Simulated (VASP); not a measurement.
Set up this calculation in VASP 6.6.1, as the native input.

| Item | Value |
| --- | --- |
| Task | single point |
| Functional | LDA |
| Potentials or basis | VASP PAW LDA potentials, release 64 (Li_sv) |
| Cutoff | 750 eV |
| k mesh | 8 × 8 × 2 |
| Occupations | fermi-dirac, width 0.1 eV |
| Spin | no spin polarisation |
| Dipole correction | no |
| Further INCAR settings | ALGO = Normal; EDIFF = 1e-06; NBANDS = 14 |

The structure of Li lies in POSCAR:

```
Li
1.0
    3.0343860000      0.0000000000      0.0000000000
   -1.5171930000      2.6278553609      0.0000000000
    0.0000000000      0.0000000000     10.2162080000
Li
4
Direct
    0.0000000000      0.0000000000      0.0000000000
    0.0000000000      0.0000000000      0.5000000000
    0.3333333333      0.6666666667      0.2500000000
    0.6666666667      0.3333333333      0.7500000000
```

This isn't the form of Li at room conditions, which is bcc.

These files were run (other wordings do the same):

INCAR

```
PREC     = Accurate       # precision mode
ENCUT    = 750            # plane-wave cutoff, eV
EDIFF    = 1E-6           # SCF threshold, eV
ISMEAR   = -1             # smearing method
SIGMA    = 0.1            # smearing width, eV
LREAL    = False          # projectors in reciprocal space
LASPH    = True           # aspherical terms in the spheres
NELM     = 120            # most SCF steps
ALGO     = Normal         # electronic algorithm
ISIF     = 2              # what is computed and relaxed
LWAVE    = False          # write WAVECAR
LCHARG   = False          # write CHGCAR
GGA      = CA             # functional
NBANDS   = 14             # bands
GGA_COMPAT= False
```

KPOINTS

```
Automatic mesh
0
Gamma
  8 8 2
```

Potentials or basis: VASP PAW LDA potentials, release 64 (Li_sv).

Run with:

```console
$ cat potpaw_LDA.64/Li_sv/POTCAR > POTCAR
$ mpirun -np 1 vasp_std > vasp.out
```

Results of the run:

The pressure is -1.0 GPa and the band gap on the k mesh is zero (bands 6 and 7 overlap by 3.84 eV).

Wall time 36 s on 1 thread of Intel Xeon 8481C, with other jobs on the host, peak memory 0.21 GiB.
